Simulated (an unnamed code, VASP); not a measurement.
# One calculation of SiGe, two programs

Contents of INCAR:

```
SYSTEM = SiGe
PREC = Accurate ; ENCUT = 410
EDIFF = 1E-6 ; ISMEAR = 0
SIGMA = 0.1 ; LREAL = .False.
LASPH = .True. ; NELM = 120
ALGO = Normal ; ISIF = 2
LWAVE = .False. ; LCHARG = .False.
LDIPOL = .True. ; IDIPOL = 3
DIPOL = 0.5 0.5 0.380 ; GGA = PE
IVDW = 12 ; NBANDS = 26
GGA_COMPAT = .False. ; NELMDL = -8
```

Contents of KPOINTS:

```
Automatic mesh
0
Gamma
  9 9 1
  0 0 0
```

POSCAR

```
SiGe
1.0
    3.9206516688      0.0000000000      0.0000000000
   -1.9603258344      3.3953839446      0.0000000000
    0.0000000000      0.0000000000     18.6760188852
Si Ge
2 2
Direct
    0.3333333333      0.6666666667      0.2724354411
    0.3333333333      1.6666666667      0.5180985811
    0.6666666667      0.3333333333      0.2409507094
    0.6666666667      1.3333333333      0.4866138495
```

Input for the unnamed code:

```yaml
crystal:
  lattice:
    - [3.9206516688, 0.0, 0.0]
    - [-1.9603258344, 3.3953839446, 0.0]
    - [0.0, 0.0, 18.6760188852]
  atoms:
    - { symbol: Si, position: [0.3333333333, 0.6666666667, 0.2724354411] }
    - { symbol: Ge, position: [0.6666666667, 0.3333333333, 0.2409507094] }
    - { symbol: Si, position: [0.3333333333, 1.6666666667, 0.5180985811] }
    - { symbol: Ge, position: [0.6666666667, 1.3333333333, 0.4866138495] }
basis:
  ecutwfc: 420
kpoints:
  mp_grid: { grid: [9, 9, 1] }
hamiltonian:
  xc: pbe
  pseudopotentials: { kind: paw, paw: { folder: soft_1 } }
  dispersion: d3bj
scf:
  occupations: { method: gaussian, width: 0.1 }
output:
  forces: true
  eigenvalues: true
efield:
  axis: 3
  dipole_correction: true
  ramp_width: 0.04
```

Alike in both runs: task single point; functional PBE; dispersion D3(BJ); k mesh 9 × 9 × 1; occupations gaussian, width 0.1 eV; no spin polarisation.

|  | VASP | unnamed code |
| --- | --- | --- |
| version | VASP 6.6.1 | unnamed code |
| potentials or method | VASP PAW PBE potentials, release 64 (Si, Ge_d) | scalar-relativistic, plane waves, PAW |
| plane-wave cutoff (eV) | 410 | 420 |
| valence electrons in the cell | 36 | 36 |

```tsv
	VASP	unnamed code	unnamed code less VASP
gap on the k mesh at the Fermi level (eV)	0.62	0.62	0.000
least direct gap on the mesh (eV)	0.62	0.62	0.000
rms of the force components (eV/Å)	0.036	0.039	+0.0030
```

Cost of the runs:

- unnamed code: 8 s of wall time on 1 thread of an Arm Neoverse V1, started by `dft run input.yaml --threads 1 --pin off --max-ram 3072MiB --backend cpu --events-out ev --progress --plain --runs-dir out`.

Each time is that of a single run on a host shared with other jobs, which can slow it. A run may also have computed things that aren't shown. The unnamed code was a development build.
